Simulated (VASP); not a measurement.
Wanted: the native input for a VASP 6.6.1 run.

```
Task                   : single point
Functional             : RPBE
Potentials or basis    : VASP PAW PBE potentials, release 64 (C)
Cutoff                 : 600 eV
k mesh                 : 11 × 11 × 4
Occupations            : fermi-dirac, width 0.1 eV
Spin                   : no spin polarisation
Dipole correction      : no
Further INCAR settings : ALGO = Normal; EDIFF = 1e-06; NBANDS = 16
```

The structure of C lies in POSCAR:

```
C
1.0
    2.4700000000      0.0000000000      0.0000000000
   -1.2350000000      2.1390827473      0.0000000000
    0.0000000000      0.0000000000      6.7900000000
C
4
Direct
    0.0000000000      0.0000000000      0.0000000000
    0.0000000000      0.0000000000      0.5000000000
    0.3333333333      0.6666666667      0.0050000000
    0.6666666667      0.3333333333      0.5050000000
```

These files were run (other wordings do the same):

INCAR

```
SYSTEM = C
  ALGO = Normal
  EDIFF = 1E-6
  ENCUT = 600
  GGA = RP
  GGA_COMPAT = .False.
  ISIF = 2
  ISMEAR = -1
  LASPH = .True.
  LCHARG = .True.
  LELF = .True.
  LREAL = .False.
  LVHAR = .True.
  LWAVE = .False.
  NBANDS = 16
  NELM = 120
  PREC = Accurate
  SIGMA = 0.1
```

KPOINTS

```
k-points
0
Gamma
  11 11 4
  0 0 0
```

Potentials or basis: VASP PAW PBE potentials, release 64 (C).

The run is started by

```sh
$ cat potpaw_PBE.64/C/POTCAR > POTCAR
$ mpirun -np 1 vasp_std > vasp.out
```

It gave:

```
Pressure      : 3.4 GPa
Largest force : 0.557 eV/Å
```

Caveat: the cell stands under pressure; this functional lacks dispersion, which binds layers or chains, so the pressure and a relaxed spacing across them are unreliable; the PAW data sets were made with another functional, which shifts forces and pressure a little.

Run time: 42 s on 1 thread of Intel(R) Xeon(R) Processor (Emerald Rapids), with other jobs on the host, peak memory 0.16 GiB.
